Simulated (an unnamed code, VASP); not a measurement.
SnO2: VASP beside the unnamed code

```
CELL_PARAMETERS angstrom
-3.20056 3.36552 3.36553
3.20056 -3.36552 3.36553
3.20056 3.36552 -3.36553
ATOMIC_POSITIONS crystal
Sn 0.99997 0.24997 0.75000
Sn 0.00003 0.75003 0.25000
Sn 0.50000 0.50000 0.50000
Sn 0.50000 0.00000 0.00000
O 0.19410 0.19413 0.50003
O 0.69414 0.75004 0.94410
O 0.19410 0.69407 0.99997
O 0.30594 0.75004 0.55590
O 0.69406 0.24996 0.44410
O 0.30586 0.24996 0.05590
O 0.80590 0.30593 0.00003
O 0.80590 0.80587 0.49997
```

Alike in both runs: functional r2SCAN; k mesh 6 × 6 × 6; occupations gaussian, width 0.02 eV; no spin polarisation.

The unnamed code relaxed the structure, and its values are those at the end. VASP's run is a single point on that final structure, the one shown.

|  | VASP | unnamed code |
| --- | --- | --- |
| version | VASP 6.6.1 | unnamed code |
| potentials or method | VASP PAW PBE potentials, release 64 (Sn_d, O) | scalar-relativistic, plane waves, PAW |
| plane-wave cutoff (eV) | 520 | 500 |
| valence electrons in the cell | 104 | 104 |

The unnamed code gave:

| Quantity | Value |
| --- | --- |
| gap on the k mesh at the Fermi level (eV) | 1.77 |
| least direct gap on the mesh (eV) | 1.77 |
| pressure (GPa) | 0.0 |
| rms of the force components (eV/Å) | 0.000 |

Q: Estimate VASP's values.

A: gap on the k mesh at the Fermi level (eV): 1.80; least direct gap on the mesh (eV): 1.80; pressure (GPa): 1.1; rms of the force components (eV/Å): 0.013.

VASP's potentials were made for PBE, not for r2SCAN.

Time and hardware:

- unnamed code: 46 s of wall time on 2 threads of an AMD EPYC 9R45 (Zen 5), started by `dft run input.yaml --threads 2 --pin off --max-ram 5120MiB --backend cpu --events-out ev --progress --plain --runs-dir out`.

Each run was timed once on a shared host, so it is rough. The unnamed code's time covers its whole relaxation, of 5 steps. The unnamed code was a development build. These times show the scale of the cost.
